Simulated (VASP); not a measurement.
# WS2 (P6_3/mmc) in VASP: relaxation of the atoms with PBE

Aim: the relaxation of the atoms of WS2 with PBE.

All numbers are computed with VASP 6.6.1; they aren't measurements. Logs are shortened: lines on timing, memory, paths and dates and some standing lists are left out, and cuts for length are marked.

### 1 The cell of the first run

It takes space group P6_3/mmc (No. 194, hexagonal). Conventional cell: a = 3.153 Å, b = 3.153 Å, c = 12.323 Å, α = 90.00°, β = 90.00°, γ = 120.00°. W (site symmetry -6m2) has 6 S at 2.40 Å and 6 W at 3.15 Å within 3.2 Å. Within 3.2 Å of S (site symmetry 3m) lie 3 W at 2.40 Å and 7 S at 3.14 to 3.15 Å.

### 2 Relaxation of the atoms, PBE

INCAR

```
ALGO = Normal
EDIFF = 1E-6
EDIFFG = -0.003
ENCUT = 520
GGA = PE
IBRION = 2
ISIF = 2
ISMEAR = 0
KPAR = 2
LASPH = T
LCHARG = F
LREAL = F
LWAVE = F
NELM = 80
NSW = 80
PREC = Accurate
SIGMA = 0.01
```

KPOINTS

```
k-points
0
Gamma
  12 12 3
```

POSCAR

```
WS2
1.0
    3.1532000000      0.0000000000      0.0000000000
   -1.5766000000      2.7307513032      0.0000000000
    0.0000000000      0.0000000000     12.3230000000
W S
2 4
Direct
    0.3333333333      0.6666666667      0.2500000000
    0.6666666667      0.3333333333      0.7500000000
    0.3333333333      0.6666666667      0.6225000000
    0.6666666667      0.3333333333      0.1225000000
    0.3333333333      0.6666666667      0.8775000000
    0.6666666667      0.3333333333      0.3775000000
```

Potentials or basis: VASP PAW PBE potentials, release 64 (W_sv, S).

Run with:

```
$ cat potpaw_PBE.64/W_sv/POTCAR potpaw_PBE.64/S/POTCAR > POTCAR
$ mpirun -np 2 vasp_std > vasp.out
```

OUTCAR:

```text
EDIFF = 1E-6
   EDIFFG = -0.003
   ENCUT = 520
   GGA = PE
   IBRION = 2
   ISIF = 2
   ISMEAR = 0
   LASPH = T
   LREAL = F
   NELM = 80
   NSW = 80
   PREC = Accurate

 ion  position               nearest neighbor table
   1  0.333  0.667  0.250-   4 2.40   6 2.40   4 2.40   6 2.40   4 2.40   6 2.40
   2  0.667  0.333  0.750-   3 2.40   5 2.40   3 2.40   5 2.40   3 2.40   5 2.40
   3  0.333  0.667  0.623-   2 2.40   2 2.40   2 2.40
   4  0.667  0.333  0.123-   1 2.40   1 2.40   1 2.40
   5  0.333  0.667  0.877-   2 2.40   2 2.40   2 2.40
   6  0.667  0.333  0.377-   1 2.40   1 2.40   1 2.40

  LATTYP: Found a hexagonal cell.
 ALAT       =     3.1532000000
 C/A-ratio  =     3.9080933655

  Lattice vectors:

 A1 = (   3.1532000000,   0.0000000000,   0.0000000000)
 A2 = (  -1.5766000000,   2.7307513032,   0.0000000000)
 A3 = (   0.0000000000,   0.0000000000,  12.3230000000)

Analysis of symmetry for initial positions (statically):
=====================================================================
 Subroutine PRICEL returns:
 Original cell was already a primitive cell.

 Routine SETGRP: Setting up the symmetry group for a
 hexagonal supercell.

 Subroutine GETGRP returns: Found 24 space group operations
 (whereof 12 operations were pure point group operations)
 out of a pool of 24 trial point group operations.

The static configuration has the point symmetry D_3d.
 The point group associated with its full space group is D_6h.

Analysis of symmetry for dynamics (positions and initial velocities):
=====================================================================
 Subroutine PRICEL returns:
 Original cell was already a primitive cell.

 Routine SETGRP: Setting up the symmetry group for a
 hexagonal supercell.

 Subroutine GETGRP returns: Found 24 space group operations
 (whereof 12 operations were pure point group operations)
 out of a pool of 24 trial point group operations.

The dynamic configuration has the point symmetry D_3d.
 The point group associated with its full space group is D_6h.

 Subroutine INISYM returns: Found 24 space group operations
 (whereof 12 operations are pure point group operations),
 and found     1 'primitive' translations

----------------------------------------------------------------------------------------

                                     Primitive cell

  volume of cell :     106.1085

  direct lattice vectors                    reciprocal lattice vectors
     3.153200000  0.000000000  0.000000000     0.317138145  0.183099794  0.000000000
    -1.576600000  2.730751303  0.000000000     0.000000000  0.366199587  0.000000000
     0.000000000  0.000000000 12.323000000     0.000000000  0.000000000  0.081149071

  length of vectors
     3.153200000  3.153200000 12.323000000     0.366199587  0.366199587  0.081149071

  position of ions in fractional coordinates (direct lattice)
     0.333333333  0.666666667  0.250000000
     0.666666667  0.333333333  0.750000000
     0.333333333  0.666666667  0.622500000
     0.666666667  0.333333333  0.122500000
     0.333333333  0.666666667  0.877500000
     0.666666667  0.333333333  0.377500000

  ion indices of the primitive-cell ions
   primitive index   ion index
                 1           1
                 2           2
                 3           3
                 4           4
                 5           5
                 6           6

----------------------------------------------------------------------------------------

 KPOINTS: k-points

Automatic generation of k-mesh.
[... 76 lines left out ...]
   PSTRESS=    0.0 pullay stress
   NELECT =      52.0000    total number of electrons
   NUPDOWN=      -1.0000    fix difference up-down
   EMIN   =  10.00;   EMAX   =-10.00  energy-range for DOS
   EFERMI =   0.00;   METHOD = LEGACY
   ISMEAR =     0;   SIGMA  =   0.01  broadening in eV -4-tet -1-fermi 0-gaus
   EFERMI_NEDOS =   21; number of points for ismear=-14 and -15
   IALGO  =     38    algorithm
   IMIX   =      4    mixing-type and parameters
     AMIX     =   0.40;   BMIX     =  1.00
     AMIX_MAG =   1.60;   BMIX_MAG =  1.00
  volume/ion in A,a.u.               =      17.68       119.34
  Fermi-wavevector in a.u.,A,eV,Ry     =   1.290702  2.439073 22.666096  1.665911
  Thomas-Fermi vector in A             =   2.422517
   LORBIT       =      0    0 simple, 1 ext, 2 COOP (PROOUT), +10 PAW based schemes
   GGA     = PE    functional components
   LHFCALC =     F    Hartree Fock is set to
   AEXX    =    0.0000 exact exchange contribution
   IVDW    =     0    specifies the selected vdW correction
   LEPSILON=     F    determine dielectric tensor
   LRPA    =     F    only Hartree local field effects (RPA)
 conjugate gradient relaxation of ions
 non-spin polarized calculation
 Gauss-broadening in eV      SIGMA  =   0.01
  energy-cutoff  :      520.00
  volume of cell :      106.11
 maximum number of plane-waves:      2882
 NGX is ok and might be reduce to    24
   NGX = 11   NGY = 11   NGZ = 45

--------------------------------------- Ionic step        1  -------------------------------------------

 number of electron      51.9999993 magnetization

 Free energy of the ion-electron system (eV)
  ---------------------------------------------------
  ext. energy  EPLUGINS =         0.00000000
  ---------------------------------------------------
  free energy    TOTEN  =       -47.22418296 eV

  energy without entropy =      -47.22418296  energy(sigma->0) =      -47.22418296

------------------------ aborting loop because EDIFF is reached ----------------------------------------

  FORCE on cell =-STRESS in cart. coord.  units (eV):
  Direction    XX          YY          ZZ          XY          YZ          ZX
  --------------------------------------------------------------------------------------
  -------------------------------------------------------------------------------------
  Total        2.8753409      2.8753409      2.8445106      0.0000000      0.0000000      0.0000000
  in kB       43.4160002     43.4160002     42.9504801      0.0000000      0.0000000      0.0000000
  external PRESSURE =      43.2608268 kB  Pullay stress =       0.0000000 kB

 VOLUME and BASIS-vectors are now :
 -----------------------------------------------------------------------------
  energy-cutoff  :      520.00
  volume of cell :      106.11
      direct lattice vectors                 reciprocal lattice vectors
     3.153200000  0.000000000  0.000000000     0.317138145  0.183099794  0.000000000
    -1.576600000  2.730751303  0.000000000     0.000000000  0.366199587  0.000000000
     0.000000000  0.000000000 12.323000000     0.000000000  0.000000000  0.081149071

 POSITION                                       TOTAL-FORCE (eV/Angst)
 -----------------------------------------------------------------------------------
     -0.00000      1.82050      3.08075         0.000000      0.000000      0.000000
      1.57660      0.91025      9.24225        -0.000000     -0.000000      0.000000
     -0.00000      1.82050      7.67107        -0.000000      0.000000     -0.115185
      1.57660      0.91025      1.50957         0.000000     -0.000000     -0.115185
     -0.00000      1.82050     10.81343        -0.000000      0.000000      0.115185
      1.57660      0.91025      4.65193         0.000000     -0.000000      0.115185
 -----------------------------------------------------------------------------------
    total drift:                               -0.000000      0.000000     -0.000000

  FREE ENERGIE OF THE ION-ELECTRON SYSTEM (eV)
  ---------------------------------------------------
  free  energy   TOTEN  =       -47.2241829617 eV

  energy  without entropy=      -47.2241829617  energy(sigma->0) =      -47.22418296

--------------------------------------- Ionic step        2  -------------------------------------------

 number of electron      51.9999993 magnetization

 Free energy of the ion-electron system (eV)
  ---------------------------------------------------
  ext. energy  EPLUGINS =         0.00000000
  ---------------------------------------------------
  free energy    TOTEN  =       -47.22544883 eV

  energy without entropy =      -47.22544883  energy(sigma->0) =      -47.22544883

 E-fermi :   7.7048     XC(G=0): -10.9771

 val. band max:        7.4808945803   @ k =   0.0000   0.0000   0.0000
 cond. band min:       8.4682985363   @ k =   0.1667   0.1667   0.0000
 fundamental gap:      0.9874039560
 Fermi energy:         7.7048162823

 k-point     1 :       0.0000    0.0000    0.0000
  band No.  band energies     occupation
      1     -67.1047      2.00000
      2     -67.1047      2.00000
      3     -31.3622      2.00000
      4     -31.3621      2.00000
      5     -31.1820      2.00000
      6     -31.1820      2.00000
[... 805 lines left out ...]
     30       9.6799      0.00000
     31      10.5658      0.00000

 [... further k-points ...]

------------------------ aborting loop because EDIFF is reached ----------------------------------------

  FORCE on cell =-STRESS in cart. coord.  units (eV):
  Direction    XX          YY          ZZ          XY          YZ          ZX
  --------------------------------------------------------------------------------------
  -------------------------------------------------------------------------------------
  Total        2.6244096      2.6244096      2.1889755      0.0000000      0.0000000      0.0000000
  in kB       39.6270805     39.6270805     33.0522750      0.0000000      0.0000000      0.0000000
  external PRESSURE =      37.4354787 kB  Pullay stress =       0.0000000 kB

 VOLUME and BASIS-vectors are now :
 -----------------------------------------------------------------------------
  energy-cutoff  :      520.00
  volume of cell :      106.11
      direct lattice vectors                 reciprocal lattice vectors
     3.153200000  0.000000000  0.000000000     0.317138145  0.183099794  0.000000000
    -1.576600000  2.730751303  0.000000000     0.000000000  0.366199587  0.000000000
     0.000000000  0.000000000 12.323000000     0.000000000  0.000000000  0.081149071

 POSITION                                       TOTAL-FORCE (eV/Angst)
 -----------------------------------------------------------------------------------
     -0.00000      1.82050      3.08075        -0.000000      0.000000      0.000000
      1.57660      0.91025      9.24225         0.000000     -0.000000      0.000000
     -0.00000      1.82050      7.66551         0.000000     -0.000000      0.000402
      1.57660      0.91025      1.50401         0.000000      0.000000      0.000402
     -0.00000      1.82050     10.81899         0.000000     -0.000000     -0.000402
      1.57660      0.91025      4.65749         0.000000      0.000000     -0.000402
 -----------------------------------------------------------------------------------
    total drift:                               -0.000000      0.000000     -0.000000

  FREE ENERGIE OF THE ION-ELECTRON SYSTEM (eV)
  ---------------------------------------------------
  free  energy   TOTEN  =       -47.2254488282 eV

  energy  without entropy=      -47.2254488282  energy(sigma->0) =      -47.22544883

 reached required accuracy - stopping structural energy minimisation
```

Wall time 53 s (2 MPI ranks of Intel Xeon Platinum 8488C (Sapphire Rapids), shared host); peak memory 0.27 GiB.

Results:

```
Free energy               : -47.2254 eV
Energy gained by relaxing : 0.2 meV/atom
Ionic steps               : 2
Pressure after relaxing   : 3.7 GPa
Band gap on the k mesh    : 0.99 eV (least direct gap 1.85 eV)
```

The path:
| step | energy change (eV) | largest force (eV/Å) | pressure (GPa) |
| --- | --- | --- | --- |
| 1 | 0.0000 | 0.1152 | 4.33 |
| 2 | -0.0013 | 0.0004 | 3.74 |

Final structure:
```cif
data_structure
_symmetry_space_group_name_H-M 'P 1'
_symmetry_Int_Tables_number 1
_cell_length_a 3.1532
_cell_length_b 3.1532
_cell_length_c 12.3230
_cell_angle_alpha 90.000
_cell_angle_beta 90.000
_cell_angle_gamma 120.000
_cell_volume 106.11
loop_
_atom_site_label
_atom_site_type_symbol
_atom_site_fract_x
_atom_site_fract_y
_atom_site_fract_z
_atom_site_occupancy
W1 W 0.33333 0.66667 0.25000 1
W2 W 0.66667 0.33333 0.75000 1
S1 S 0.33333 0.66667 0.62205 1
S2 S 0.66667 0.33333 0.12205 1
S3 S 0.33333 0.66667 0.87795 1
S4 S 0.66667 0.33333 0.37795 1
```

Levels at points of the mesh, in eV from the valence-band top:
| k point | band 24 | band 25 | band 26 | band 27 | band 28 | band 29 |
| --- | --- | --- | --- | --- | --- | --- |
| (0.00, 0.00, 0.00) | -1.50 | -1.22 | 0.00 | 2.34 | 2.34 | 2.35 |
| (0.50, 0.00, 0.00) | -1.72 | -1.69 | -1.50 | 2.36 | 2.41 | 2.62 |

Caveat: spin-orbit coupling is left out, which moves the levels of the heavy elements; this functional lacks dispersion, which binds layers or chains, so the pressure and a relaxed spacing across them are unreliable. As with any semilocal functional, this PBE gap is likely too small.
